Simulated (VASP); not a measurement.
A run of VASP 6.6.1:

File INCAR:

```
SYSTEM = P
PREC = Accurate ; ENCUT = 520
EDIFF = 1E-6 ; ISMEAR = -1
SIGMA = 0.05 ; LREAL = .False.
LASPH = .True. ; NELM = 100
ALGO = Normal ; ISIF = 2
LWAVE = .False. ; LCHARG = .True.
GGA = PE ; LELF = .True.
LVHAR = .True. ; NBANDS = 12
```

The input KPOINTS:

```
Automatic mesh
0
Gamma
  17 17 10
  0 0 0
```

POSCAR

```
P
1.0
    2.7055106042      0.0000000000      0.0000000000
   -1.3527553021      2.3430409135      0.0000000000
    0.0000000000      0.0000000000      4.5817178504
P
2
Direct
    0.3333333333      0.6666666667      0.2500000000
    0.6666666667      0.3333333333      0.7500000000
```

Potentials or basis: VASP PAW PBE potentials, release 64 (P).

Command:

```sh
$ cat potpaw_PBE.64/P/POTCAR > POTCAR
$ mpirun -np 1 vasp_std > vasp.out
```

Hardware: 1 thread of Intel(R) Xeon(R) Platinum 8259CL CPU @ 2.50GHz (Skylake/Cascade Lake), with other jobs on the host.

**Question.** Estimate the wall time of this run.

**Answer.** Run time: 30 s on 1 thread of Intel(R) Xeon(R) Platinum 8259CL CPU @ 2.50GHz (Skylake/Cascade Lake) (shared host), peak memory 0.17 GiB. Counts: scf iterations 9, k points 198.
